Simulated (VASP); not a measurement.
# GaAs (F-43m) in VASP: single point with PBE

Aim: the single point of GaAs with PBE.

Everything below comes from runs of VASP 6.6.1. Logs are shortened: lines on timing, memory, paths and dates and some standing lists are left out, and cuts for length are marked.

## 1. The cell of the first run

The structure is cubic, space group F-43m (No. 216). The conventional cell has a = 5.654 Å, b = 5.654 Å, c = 5.654 Å, α = 90.00°, β = 90.00°, γ = 90.00°. Within 3.2 Å of Ga (site symmetry -43m) lie 4 As at 2.45 Å. Within 3.2 Å of As (site symmetry -43m) lie 4 Ga at 2.45 Å.

## 2. Single point, PBE

The input, INCAR:

```
SYSTEM = GaAs
ALGO     = Normal         ! electronic algorithm
EDIFF    = 1E-6           ! SCF threshold, eV
ENCUT    = 500            ! plane-wave cutoff, eV
GGA      = PE             ! functional
GGA_COMPAT= .FALSE.      
ISIF     = 2              ! what is computed and relaxed
ISMEAR   = 0              ! smearing method
LASPH    = .TRUE.         ! aspherical terms in the spheres
LCHARG   = .FALSE.        ! write CHGCAR
LREAL    = .FALSE.        ! projectors in reciprocal space
LWAVE    = .FALSE.        ! write WAVECAR
NBANDS   = 16             ! bands
NELM     = 120            ! most SCF steps
PREC     = Accurate       ! precision mode
SIGMA    = 0.05           ! smearing width, eV
```

The input, KPOINTS:

```
k-points
0
G
  6 6 6
  0 0 0
```

The input, POSCAR:

```
GaAs
1.0
    0.0000000000      2.8268500000      2.8268500000
    2.8268500000      0.0000000000      2.8268500000
    2.8268500000      2.8268500000      0.0000000000
Ga As
1 1
Direct
    0.0000000000      0.0000000000      0.0000000000
    0.2500000000      0.2500000000      0.2500000000
```

Potentials or basis: VASP PAW PBE potentials, release 64 (Ga_d, As).

The run is started by

```
cat potpaw_PBE.64/Ga_d/POTCAR potpaw_PBE.64/As/POTCAR > POTCAR
mpirun -np 1 vasp_std > vasp.out
```

OUTCAR:

```text
SYSTEM = GaAs
   EDIFF = 1E-6
   ENCUT = 500
   GGA = PE
   ISIF = 2
   ISMEAR = 0
   LASPH = .TRUE.
   LREAL = .FALSE.
   NELM = 120
   PREC = Accurate

 ion  position               nearest neighbor table
   1  0.000  0.000  0.000-   2 2.45   2 2.45   2 2.45   2 2.45
   2  0.250  0.250  0.250-   1 2.45   1 2.45   1 2.45   1 2.45

  LATTYP: Found a face centered cubic cell.
 ALAT       =     5.6537000000

  Lattice vectors:

 A1 = (   0.0000000000,   2.8268500000,   2.8268500000)
 A2 = (   2.8268500000,   0.0000000000,   2.8268500000)
 A3 = (   2.8268500000,   2.8268500000,   0.0000000000)

Analysis of symmetry for initial positions (statically):
=====================================================================
 Subroutine PRICEL returns:
 Original cell was already a primitive cell.

 Routine SETGRP: Setting up the symmetry group for a
 face centered cubic supercell.

 Subroutine GETGRP returns: Found 24 space group operations
 (whereof 24 operations were pure point group operations)
 out of a pool of 48 trial point group operations.

The static configuration has the point symmetry T_d .

Analysis of symmetry for dynamics (positions and initial velocities):
=====================================================================
 Subroutine PRICEL returns:
 Original cell was already a primitive cell.

 Routine SETGRP: Setting up the symmetry group for a
 face centered cubic supercell.

 Subroutine GETGRP returns: Found 24 space group operations
 (whereof 24 operations were pure point group operations)
 out of a pool of 48 trial point group operations.

The dynamic configuration has the point symmetry T_d .

 Subroutine INISYM returns: Found 24 space group operations
 (whereof 24 operations are pure point group operations),
 and found     1 'primitive' translations

----------------------------------------------------------------------------------------

                                     Primitive cell

  volume of cell :      45.1792

  direct lattice vectors                    reciprocal lattice vectors
     0.000000000  2.826850000  2.826850000    -0.176875321  0.176875321  0.176875321
     2.826850000  0.000000000  2.826850000     0.176875321 -0.176875321  0.176875321
     2.826850000  2.826850000  0.000000000     0.176875321  0.176875321 -0.176875321

  length of vectors
     3.997769609  3.997769609  3.997769609     0.306357042  0.306357042  0.306357042

[... 70 lines left out ...]
   NELM   =    120;   NELMIN=  2; NELMDL= -5     # of ELM steps
   EDIFF  = 0.1E-05   stopping-criterion for ELM
   LREAL  =      F    real-space projection
   EDIFFG = 0.1E-04   stopping-criterion for IOM
   NSW    =      0    number of steps for IOM
   IBRION =     -1    ionic relax: 0-MD 1-quasi-New 2-CG
   NFREE  =      0    steps in history (QN), initial steepest desc. (CG)
   ISIF   =      2    stress and relaxation
   ISYM   =      2    0-nonsym 1-usesym 2-fastsym
   POTIM  = 0.5000    time-step for ionic-motion
   TEBEG  =    0.0;   TEEND  =   0.0 temperature during run
   PSTRESS=    0.0 pullay stress
   NELECT =      18.0000    total number of electrons
   NUPDOWN=      -1.0000    fix difference up-down
   EMIN   =  10.00;   EMAX   =-10.00  energy-range for DOS
   EFERMI =   0.00;   METHOD = LEGACY
   ISMEAR =     0;   SIGMA  =   0.05  broadening in eV -4-tet -1-fermi 0-gaus
   EFERMI_NEDOS =   21; number of points for ismear=-14 and -15
   IALGO  =     38    algorithm
   IMIX   =      4    mixing-type and parameters
     AMIX     =   0.40;   BMIX     =  1.00
     AMIX_MAG =   1.60;   BMIX_MAG =  1.00
  volume/ion in A,a.u.               =      22.59       152.44
  Fermi-wavevector in a.u.,A,eV,Ry     =   1.204628  2.276417 19.743799  1.451128
  Thomas-Fermi vector in A             =   2.340347
   LORBIT       =      0    0 simple, 1 ext, 2 COOP (PROOUT), +10 PAW based schemes
   GGA     = PE    functional components
   LHFCALC =     F    Hartree Fock is set to
   AEXX    =    0.0000 exact exchange contribution
   IVDW    =     0    specifies the selected vdW correction
   LEPSILON=     F    determine dielectric tensor
   LRPA    =     F    only Hartree local field effects (RPA)
 non-spin polarized calculation
 Gauss-broadening in eV      SIGMA  =   0.05
  energy-cutoff  :      500.00
  volume of cell :       45.18
 maximum number of plane-waves:      1167
 NGX is ok and might be reduce to    30

 number of electron      17.9999995 magnetization

 Free energy of the ion-electron system (eV)
  ---------------------------------------------------
  ext. energy  EPLUGINS =         0.00000000
  ---------------------------------------------------
  free energy    TOTEN  =        -8.22690881 eV

  energy without entropy =       -8.22690881  energy(sigma->0) =       -8.22690881

 E-fermi :   4.1582     XC(G=0):  -9.5835

 val. band max:        3.9404711626   @ k =   0.0000   0.0000   0.0000
 cond. band min:       4.4583923195   @ k =   0.0000   0.0000   0.0000
 fundamental gap:      0.5179211568
 Fermi energy:         4.1582218899

 k-point     1 :       0.0000    0.0000    0.0000
  band No.  band energies     occupation
      1     -10.8784      2.00000
      2     -10.8784      2.00000
      3     -10.8784      2.00000
      4     -10.7995      2.00000
      5     -10.7995      2.00000
      6      -8.7856      2.00000
[... 281 lines left out ...]
      3     -10.8335      2.00000
      4     -10.8144      2.00000
      5     -10.7924      2.00000
      6      -6.2351      2.00000
[... 8 lines left out ...]
     15      16.1479      0.00000
     16      17.2726      0.00000

------------------------ aborting loop because EDIFF is reached ----------------------------------------

  FORCE on cell =-STRESS in cart. coord.  units (eV):
  Direction    XX          YY          ZZ          XY          YZ          ZX
  --------------------------------------------------------------------------------------
  -------------------------------------------------------------------------------------
  Total        0.9663108      0.9663108      0.9663108      0.0000000      0.0000000     -0.0000000
  in kB       34.2680297     34.2680297     34.2680297      0.0000000      0.0000000     -0.0000000
  external PRESSURE =      34.2680297 kB  Pullay stress =       0.0000000 kB

 VOLUME and BASIS-vectors are now :
 -----------------------------------------------------------------------------
  energy-cutoff  :      500.00
  volume of cell :       45.18
      direct lattice vectors                 reciprocal lattice vectors
     0.000000000  2.826850000  2.826850000    -0.176875321  0.176875321  0.176875321
     2.826850000  0.000000000  2.826850000     0.176875321 -0.176875321  0.176875321
     2.826850000  2.826850000  0.000000000     0.176875321  0.176875321 -0.176875321

 POSITION                                       TOTAL-FORCE (eV/Angst)
 -----------------------------------------------------------------------------------
      0.00000      0.00000      0.00000         0.000000      0.000000      0.000000
      1.41342      1.41342      1.41342        -0.000000     -0.000000     -0.000000
 -----------------------------------------------------------------------------------
    total drift:                               -0.000000     -0.000000     -0.000000

  FREE ENERGIE OF THE ION-ELECTRON SYSTEM (eV)
  ---------------------------------------------------
  free  energy   TOTEN  =        -8.2269088129 eV

  energy  without entropy=       -8.2269088129  energy(sigma->0) =       -8.22690881
```

It took 20 s on 1 thread of Intel Xeon (Emerald Rapids), shared host; peak memory 0.17 GiB.

Results:

```yaml
Free_energy: -8.2269 eV
Pressure: 3.4 GPa
Band_gap_on_the_k_mesh: 0.52 eV
```

Caveat: the cell stands under pressure; semilocal functionals underestimate gaps, and a narrow one can read as zero.
